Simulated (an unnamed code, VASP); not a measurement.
One calculation of Mg4C3, two programs

```xyz
7
Lattice="4.5167 0.0000 0.0000 -2.2583 3.9115 0.0000 0.0000 0.0000 5.1105" Properties=species:S:1:pos:R:3 pbc="T T T"
Mg    0.0000    0.0000    1.2043
Mg    0.0000    0.0000    3.9061
Mg    0.0000    2.6077    2.5552
Mg    2.2583    1.3038    2.5552
C     2.2583    0.0000    0.0000
C    -1.1292    1.9558    0.0000
C     1.1292    1.9558    0.0000
```

Change from the starting cell: species swapped into the Hf4Al3 type (P6/mmm, No. 191).

Alike in both runs: functional PBE; k mesh 6 × 6 × 4; occupations gaussian, width 0.1 eV; no spin polarisation.

The unnamed code relaxed the structure, and its values are those at the end. VASP's run is a single point on that final structure, the one shown.

```csv
,VASP,unnamed code
version,VASP 6.6.1,unnamed code
potentials or method,"VASP PAW PBE potentials, release 64 (Mg, C), cutoff 520 eV","scalar-relativistic, plane waves, PAW"
valence electrons in the cell,20,52
```

|  | VASP | unnamed code | unnamed code less VASP |
| --- | --- | --- | --- |
| gap on the k mesh at the Fermi level (eV) | none | none | - |
| pressure (GPa) | -0.2 | -0.1 | +0.10 |
| rms of the force components (eV/Å) | 0.004 | 0.001 | -0.0028 |

A gap of «none» marks a metal or a gap that the smearing closes. VASP's potentials hold 20 valence electrons a cell and the unnamed code's 52, so a difference there can come from the potentials and not from the codes.

Time and hardware:

- unnamed code: 20 s of wall time on 1 thread of an Intel Xeon 6975P-C (Granite Rapids), started by `dft run input.yaml --threads 1 --pin off --max-ram 2048MiB --backend cpu --events-out ev --progress --plain --runs-dir out`.

Each run was timed once on a host shared with other jobs, which can slow it. The unnamed code's time covers its whole relaxation, of 8 steps. The unnamed code was a development build. These times show the scale of the cost.
